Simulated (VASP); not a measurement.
# ScGaCl6 (P4/mmm) in VASP: further runs

The runs below take ScGaCl6 through single point, with PBEsol, r2SCAN+rVV10.

Program: VASP 6.6.1. These are calculated values, not measurements. Logs are shortened: lines on timing, memory, paths and dates and some standing lists are left out, and cuts for length are marked.

## Step 1: The cell of the first run

It takes space group P4/mmm (No. 123, tetragonal). The conventional cell has a = 4.376 Å, b = 4.376 Å, c = 9.289 Å, α = 90.00°, β = 90.00°, γ = 90.00°. Sc (site symmetry 4/mmm) has 12 Cl at 2.78 to 3.09 Å within 3.7 Å. Ga (site symmetry 4/mmm) has 12 Cl at 3.09 to 3.66 Å within 4.1 Å. Within 3.7 Å of Cl (site symmetry 4/mmm) lie 8 Cl at 2.78 Å and 4 Sc at 3.09 Å. Cl (site symmetry 4/mmm) has 4 Ga at 3.09 Å and 8 Cl at 3.66 Å within 4.1 Å. Within 3.7 Å of Cl (site symmetry 2mm) lie 2 Sc at 2.78 Å and 9 Cl at 2.78 to 3.66 Å and 2 Ga at 3.66 Å.

## Step 2: Single point, PBEsol

Input file INCAR:

```
PREC = Accurate
ENCUT = 520
EDIFF = 1E-6
ISMEAR = -1
SIGMA = 0.03
LREAL = F
LASPH = T
NELM = 100
ALGO = Normal
ISIF = 2
LWAVE = F
LCHARG = F
GGA = PS
NBANDS = 43
```

Input file KPOINTS:

```
regular mesh
0
Gamma
  4 4 2
```

Input file POSCAR:

```
ScGaCl6
1.0
    4.3760162853      0.0000000000      0.0000000000
    0.0000000000      4.3760162853      0.0000000000
    0.0000000000      0.0000000000      9.2886524581
Sc Ga Cl
1 1 6
Direct
    0.0000000000      0.0000000000      0.0000000000
    0.0000000000      0.0000000000      0.5000000000
    0.5000000000      0.5000000000      0.0000000000
    0.5000000000      0.5000000000      0.5000000000
    0.5000000000      0.0000000000      0.1843765840
    0.5000000000      0.0000000000      0.8156234160
    0.0000000000      0.5000000000      0.1843765840
    0.0000000000      0.5000000000      0.8156234160
```

Potentials or basis: VASP PAW PBE potentials, release 64 (Sc_sv, Ga_d, Cl).

On the command line:

```
$ cat potpaw_PBE.64/Sc_sv/POTCAR potpaw_PBE.64/Ga_d/POTCAR potpaw_PBE.64/Cl/POTCAR > POTCAR
$ mpirun -np 1 vasp_std > vasp.out
```

OUTCAR:

```text
PREC = Accurate
   ENCUT = 520
   EDIFF = 1E-6
   ISMEAR = -1
   LREAL = F
   LASPH = T
   NELM = 100
   ISIF = 2
   GGA = PS

 ion  position               nearest neighbor table
   1  0.000  0.000  0.000-   5 2.78   6 2.78   7 2.78   8 2.78   7 2.78   8 2.78   5 2.78   6 2.78

   2  0.000  0.000  0.500-
   3  0.500  0.500  0.000-
   4  0.500  0.500  0.500-
   5  0.500  0.000  0.184-   1 2.78   1 2.78
   6  0.500  0.000  0.816-   1 2.78   1 2.78
   7  0.000  0.500  0.184-   1 2.78   1 2.78
   8  0.000  0.500  0.816-   1 2.78   1 2.78

  LATTYP: Found a simple tetragonal cell.
 ALAT       =     4.3760162853
 C/A-ratio  =     2.1226274887

  Lattice vectors:

 A1 = (   4.3760162853,   0.0000000000,   0.0000000000)
 A2 = (   0.0000000000,   4.3760162853,   0.0000000000)
 A3 = (   0.0000000000,   0.0000000000,   9.2886524581)

Analysis of symmetry for initial positions (statically):
=====================================================================
 Subroutine PRICEL returns:
 Original cell was already a primitive cell.

 Routine SETGRP: Setting up the symmetry group for a
 simple tetragonal supercell.

 Subroutine GETGRP returns: Found 16 space group operations
 (whereof 16 operations were pure point group operations)
 out of a pool of 16 trial point group operations.

The static configuration has the point symmetry D_4h.

Analysis of symmetry for dynamics (positions and initial velocities):
=====================================================================
 Subroutine PRICEL returns:
 Original cell was already a primitive cell.

 Routine SETGRP: Setting up the symmetry group for a
 simple tetragonal supercell.

 Subroutine GETGRP returns: Found 16 space group operations
 (whereof 16 operations were pure point group operations)
 out of a pool of 16 trial point group operations.

The dynamic configuration has the point symmetry D_4h.

 Subroutine INISYM returns: Found 16 space group operations
 (whereof 16 operations are pure point group operations),
 and found     1 'primitive' translations

----------------------------------------------------------------------------------------

                                     Primitive cell

  volume of cell :     177.8732

  direct lattice vectors                    reciprocal lattice vectors
     4.376016285  0.000000000  0.000000000     0.228518345  0.000000000  0.000000000
     0.000000000  4.376016285  0.000000000     0.000000000  0.228518345  0.000000000
     0.000000000  0.000000000  9.288652458     0.000000000  0.000000000  0.107658243

  length of vectors
     4.376016285  4.376016285  9.288652458     0.228518345  0.228518345  0.107658243

  position of ions in fractional coordinates (direct lattice)
     0.000000000  0.000000000  0.000000000
     0.000000000  0.000000000  0.500000000
     0.500000000  0.500000000  0.000000000
     0.500000000  0.500000000  0.500000000
     0.500000000  0.000000000  0.184376584
     0.500000000  0.000000000  0.815623416
     0.000000000  0.500000000  0.184376584
     0.000000000  0.500000000  0.815623416

  ion indices of the primitive-cell ions
   primitive index   ion index
                 1           1
                 2           2
                 3           3
                 4           4
                 5           5
                 6           6
                 7           7
                 8           8

----------------------------------------------------------------------------------------

 KPOINTS: regular mesh

Automatic generation of k-mesh.
 Grid dimensions read from file:
 generate k-points for:    4    4    2

 Generating k-lattice:

  Cartesian coordinates                     Fractional coordinates (reciprocal lattice)
     0.057129586  0.000000000  0.000000000     0.250000000  0.000000000  0.000000000
     0.000000000  0.057129586  0.000000000     0.000000000  0.250000000  0.000000000
     0.000000000  0.000000000  0.053829121     0.000000000  0.000000000  0.500000000

  Length of vectors
     0.057129586  0.057129586  0.053829121

  Shift w.r.t. Gamma in fractional coordinates (k-lattice)
     0.000000000  0.000000000  0.000000000

 Subroutine IBZKPT returns following result:
 ===========================================

 Found     12 irreducible k-points:

 Following reciprocal coordinates:
            Coordinates               Weight
  0.000000  0.000000  0.000000      1.000000
  0.250000  0.000000  0.000000      4.000000
  0.500000  0.000000  0.000000      2.000000
  0.250000  0.250000  0.000000      4.000000
  0.500000  0.250000  0.000000      4.000000
  0.500000  0.500000  0.000000      1.000000
  0.000000  0.000000  0.500000      1.000000
  0.250000  0.000000  0.500000      4.000000
  0.500000  0.000000  0.500000      2.000000
  0.250000  0.250000  0.500000      4.000000
  0.500000  0.250000  0.500000      4.000000
  0.500000  0.500000  0.500000      1.000000
   k-points           NKPTS =     12   k-points in BZ     NKDIM =     12   number of bands    NBANDS=     43
   number of dos      NEDOS =    301   number of ions     NIONS =      8
   total plane-waves  NPLWV =  90720
   dimension x,y,z NGX =    36 NGY =   36 NGZ =   70
   dimension x,y,z NGXF=    72 NGYF=   72 NGZF=  140
   ions per type =               1   1   6
   NGX,Y,Z   is equivalent  to a cutoff of  13.68, 13.68, 12.53 a.u.
   NGXF,Y,Z  is equivalent  to a cutoff of  27.35, 27.35, 25.06 a.u.
 SYSTEM =  unknown system
   PREC   = accura    normal or accurate (medium, high low for compatibility)
   ISTART =      0    job   : 0-new  1-cont  2-samecut
   ICHARG =      2    charge: 1-file 2-atom 10-const
   ISPIN  =      1    spin polarized calculation?
   LNONCOLLINEAR =      F non collinear calculations
   LSORBIT =      F    spin-orbit coupling
   LASPH  =      T    aspherical Exc in radial PAW
   ENCUT  =  520.0 eV  38.22 Ry    6.18 a.u.   8.14  8.14 17.27*2*pi/ulx,y,z
   NELM   =    100;   NELMIN=  2; NELMDL= -5     # of ELM steps
   EDIFF  = 0.1E-05   stopping-criterion for ELM
   LREAL  =      F    real-space projection
   EDIFFG = 0.1E-04   stopping-criterion for IOM
   NSW    =      0    number of steps for IOM
   IBRION =     -1    ionic relax: 0-MD 1-quasi-New 2-CG
   NFREE  =      0    steps in history (QN), initial steepest desc. (CG)
   ISIF   =      2    stress and relaxation
   ISYM   =      2    0-nonsym 1-usesym 2-fastsym
   POTIM  = 0.5000    time-step for ionic-motion
   TEBEG  =    0.0;   TEEND  =   0.0 temperature during run
   PSTRESS=    0.0 pullay stress
   NELECT =      66.0000    total number of electrons
   NUPDOWN=      -1.0000    fix difference up-down
   EMIN   =  10.00;   EMAX   =-10.00  energy-range for DOS
   EFERMI =   0.00;   METHOD = LEGACY
   ISMEAR =    -1;   SIGMA  =   0.03  broadening in eV -4-tet -1-fermi 0-gaus
   EFERMI_NEDOS =   21; number of points for ismear=-14 and -15
   IALGO  =     38    algorithm
   IMIX   =      4    mixing-type and parameters
     AMIX     =   0.40;   BMIX     =  1.00
     AMIX_MAG =   1.60;   BMIX_MAG =  1.00
  volume/ion in A,a.u.               =      22.23       150.04
  Fermi-wavevector in a.u.,A,eV,Ry     =   1.176394  2.223061 18.829125  1.383902
  Thomas-Fermi vector in A             =   2.312758
   LORBIT       =      0    0 simple, 1 ext, 2 COOP (PROOUT), +10 PAW based schemes
   GGA     = PS    functional components
   LHFCALC =     F    Hartree Fock is set to
   AEXX    =    0.0000 exact exchange contribution
   IVDW    =     0    specifies the selected vdW correction
   LEPSILON=     F    determine dielectric tensor
   LRPA    =     F    only Hartree local field effects (RPA)
 non-spin polarized calculation
  energy-cutoff  :      520.00
  volume of cell :      177.87
 maximum number of plane-waves:      4832
 NGX is ok and might be reduce to    36

 number of electron      65.9999994 magnetization

 Free energy of the ion-electron system (eV)
  ---------------------------------------------------
  ext. energy  EPLUGINS =         0.00000000
  ---------------------------------------------------
  free energy    TOTEN  =       -27.17886998 eV

  energy without entropy =      -27.15299991  energy(sigma->0) =      -27.16593495

 E-fermi :   2.3345     XC(G=0):  -9.5319

 val. band max:        2.3227158652   @ k =   0.5000   0.2500   0.0000
 cond. band min:       2.3586264673   @ k =   0.0000   0.0000   0.0000
 fundamental gap:      0.0359106021
 Fermi energy:         2.3345285848

 k-point     1 :       0.0000    0.0000    0.0000
  band No.  band energies     occupation
      1     -47.9646      2.00000
      2     -26.5915      2.00000
      3     -26.5809      2.00000
      4     -26.5809      2.00000
      5     -13.8874      2.00000
      6     -12.4963      2.00000
[... 35 lines left out ...]
     42       8.2048      0.00000
     43       8.2048      0.00000

 k-point     2 :       0.2500    0.0000    0.0000
  band No.  band energies     occupation
      1     -47.9644      2.00000
      2     -26.5901      2.00000
      3     -26.5883      2.00000
      4     -26.5804      2.00000
      5     -13.6414      2.00000
      6     -12.3200      2.00000
[... 35 lines left out ...]
     42       7.3518      0.00000
     43       8.3416      0.00000

 k-point     3 :       0.5000    0.0000    0.0000
  band No.  band energies     occupation
      1     -47.9642      2.00000
      2     -26.5957      2.00000
      3     -26.5887      2.00000
      4     -26.5798      2.00000
      5     -13.2612      2.00000
      6     -12.1630      2.00000
[... 367 lines left out ...]
      6     -12.0890      2.00000
[... 35 lines left out ...]
     42       7.4263      0.00000
     43       8.5669      0.00000

 k-point    12 :       0.5000    0.5000    0.5000
  band No.  band energies     occupation
      1     -47.9638      2.00000
      2     -26.5938      2.00000
      3     -26.5938      2.00000
      4     -26.5860      2.00000
      5     -12.6305      2.00000
      6     -12.0161      2.00000
[... 35 lines left out ...]
     42       7.9629      0.00000
     43       8.7437      0.00000

------------------------ aborting loop because EDIFF is reached ----------------------------------------

  FORCE on cell =-STRESS in cart. coord.  units (eV):
  Direction    XX          YY          ZZ          XY          YZ          ZX
  --------------------------------------------------------------------------------------
  -------------------------------------------------------------------------------------
  Total        0.0148354      0.0148354      0.0182653      0.0000000      0.0000000     -0.0000000
  in kB        0.1336286      0.1336286      0.1645231      0.0000000      0.0000000     -0.0000000
  external PRESSURE =       0.1439268 kB  Pullay stress =       0.0000000 kB

 VOLUME and BASIS-vectors are now :
 -----------------------------------------------------------------------------
  energy-cutoff  :      520.00
  volume of cell :      177.87
      direct lattice vectors                 reciprocal lattice vectors
     4.376016285  0.000000000  0.000000000     0.228518345  0.000000000  0.000000000
     0.000000000  4.376016285  0.000000000     0.000000000  0.228518345  0.000000000
     0.000000000  0.000000000  9.288652458     0.000000000  0.000000000  0.107658243

 POSITION                                       TOTAL-FORCE (eV/Angst)
 -----------------------------------------------------------------------------------
      0.00000      0.00000      0.00000        -0.000000     -0.000000      0.000000
      0.00000      0.00000      4.64433        -0.000000     -0.000000      0.000000
      2.18801      2.18801      0.00000        -0.000000     -0.000000      0.000000
      2.18801      2.18801      4.64433        -0.000000     -0.000000      0.000000
      2.18801      0.00000      1.71261         0.000000     -0.000000      0.008204
      2.18801      0.00000      7.57604        -0.000000     -0.000000     -0.008204
      0.00000      2.18801      1.71261        -0.000000     -0.000000      0.008204
      0.00000      2.18801      7.57604        -0.000000      0.000000     -0.008204
 -----------------------------------------------------------------------------------
    total drift:                                0.000000      0.000000      0.000000

  FREE ENERGIE OF THE ION-ELECTRON SYSTEM (eV)
  ---------------------------------------------------
  free  energy   TOTEN  =       -27.1788699831 eV

  energy  without entropy=      -27.1529999141  energy(sigma->0) =      -27.16593495
```

It took 96 s on 1 thread of Intel Xeon 6975P-C (Granite Rapids), shared host; peak memory 0.32 GiB.

Results:

* Free energy: -27.1789 eV
* Pressure: 0.0 GPa
* Largest force: 0.008 eV/Å
* Band gap on the k mesh: zero (bands 33 and 34 overlap by 0.16 eV)

Forces on the atoms (eV/Å):
```
Sc   0.000  0.000  0.000
Ga   0.000  0.000  0.000
Cl   0.000  0.000  0.000
Cl   0.000  0.000  0.000
Cl   0.000  0.000  0.008
Cl   0.000  0.000 -0.008
Cl   0.000  0.000  0.008
Cl   0.000  0.000 -0.008
```

Caveat: semilocal functionals underestimate gaps, and a narrow one can read as zero; the PAW data sets were made with another functional, which shifts forces and pressure a little.

## Step 3: Single point, r2SCAN+rVV10

This run uses another cell than the first one, of 22.45 Å³/atom.

Input file POSCAR:

```
ScGaCl6
1.0
    4.4603890935      0.0000000000      0.0000000000
    0.0000000000      4.4603890935      0.0000000000
    0.0000000000      0.0000000000      9.0258698155
Sc Ga Cl
1 1 6
Direct
    0.0000000000      0.0000000000      0.0000000000
    0.0000000000      0.0000000000      0.5000000000
    0.5000000000      0.5000000000      0.0000000000
    0.5000000000      0.5000000000      0.5000000000
    0.5000000000      0.0000000000      0.1899016919
    0.5000000000      0.0000000000      0.8100983081
    0.0000000000      0.5000000000      0.1899016919
    0.0000000000      0.5000000000      0.8100983081
```

Input file INCAR.step1:

```
SYSTEM = ScGaCl6
  PREC = Accurate
  ENCUT = 520
  ISMEAR = -1
  SIGMA = 0.03
  LREAL = .FALSE.
  LASPH = .TRUE.
  NELM = 80
  NBANDS = 43
  GGA = PE
  ALGO = Normal
  EDIFF = 1E-4
  LWAVE = .TRUE.
  LCHARG = .FALSE.
```

Input file INCAR.step2:

```
SYSTEM = ScGaCl6
  PREC = Accurate
  ENCUT = 520
  EDIFF = 1E-6
  ISMEAR = -1
  SIGMA = 0.03
  LREAL = .FALSE.
  LASPH = .TRUE.
  NELM = 80
  ALGO = Normal
  ISIF = 2
  LWAVE = .FALSE.
  LCHARG = .TRUE.
  METAGGA = R2SCAN
  LMIXTAU = .TRUE.
  LUSE_VDW = .TRUE.
  IVDW_NL = 2
  BPARAM = 11.95
  CPARAM = 0.0093
  LELF = .TRUE.
  LVHAR = .TRUE.
  NBANDS = 43
  ISTART = 1
```

Input file KPOINTS:

```
regular mesh
0
G
  6 6 4
  0 0 0
```

Potentials or basis: VASP PAW PBE potentials, release 64 (Sc_sv, Ga_d, Cl).

On the command line:

```
$ cat potpaw_PBE.64/Sc_sv/POTCAR potpaw_PBE.64/Ga_d/POTCAR potpaw_PBE.64/Cl/POTCAR > POTCAR
$ cp INCAR.step1 INCAR
$ mpirun -np 1 vasp_std > vasp.out
$ cp INCAR.step2 INCAR
$ mpirun -np 1 vasp_std > vasp.out
```

Run time: 9.3 min. Hardware: 1 thread of Intel Xeon 6975P-C (Granite Rapids), shared host; peak memory 0.77 GiB.

It converged, with:

```
Free energy            : -63.5396 eV
Pressure               : 0.0 GPa
Largest force          : 0.012 eV/Å
Band gap on the k mesh : zero (bands 33 and 34 overlap by 0.22 eV)
```

Forces on the atoms (eV/Å):
```
Sc   0.000  0.000  0.000
Ga   0.000  0.000  0.000
Cl   0.000  0.000  0.000
Cl   0.000  0.000  0.000
Cl   0.000  0.000  0.012
Cl   0.000  0.000 -0.012
Cl   0.000  0.000  0.012
Cl   0.000  0.000 -0.012
```

Levels at points of the mesh, in eV from the Fermi level:
```tsv
k point	band 29	band 30	band 31	band 32	band 33	band 34	band 35	band 36	band 37	band 38
(0.00, 0.00, 0.00)	-1.41	-1.06	-1.06	-0.21	0.02	0.02	1.61	1.74	2.92	2.93
(0.50, 0.00, 0.00)	-1.24	-0.56	-0.54	-0.14	0.14	0.20	2.17	2.59	2.70	2.83
(0.50, 0.50, 0.00)	-0.72	-0.44	-0.33	-0.33	-0.24	0.31	1.92	2.08	2.53	2.53
(0.00, 0.00, 0.50)	-0.98	-0.98	-0.86	-0.76	-0.05	-0.05	1.61	1.76	2.93	2.93
(0.50, 0.00, 0.50)	-1.06	-0.65	-0.60	-0.26	0.07	0.20	2.08	2.59	2.61	2.63
(0.50, 0.50, 0.50)	-0.69	-0.56	-0.56	-0.44	-0.24	-0.04	1.87	2.11	2.54	2.54
```

Caveat: semilocal functionals underestimate gaps, and a narrow one can read as zero; the PAW data sets were made with another functional, which shifts forces and pressure a little.

The gap in the log of VASP goes by the Fermi energy; the results here count the filled bands.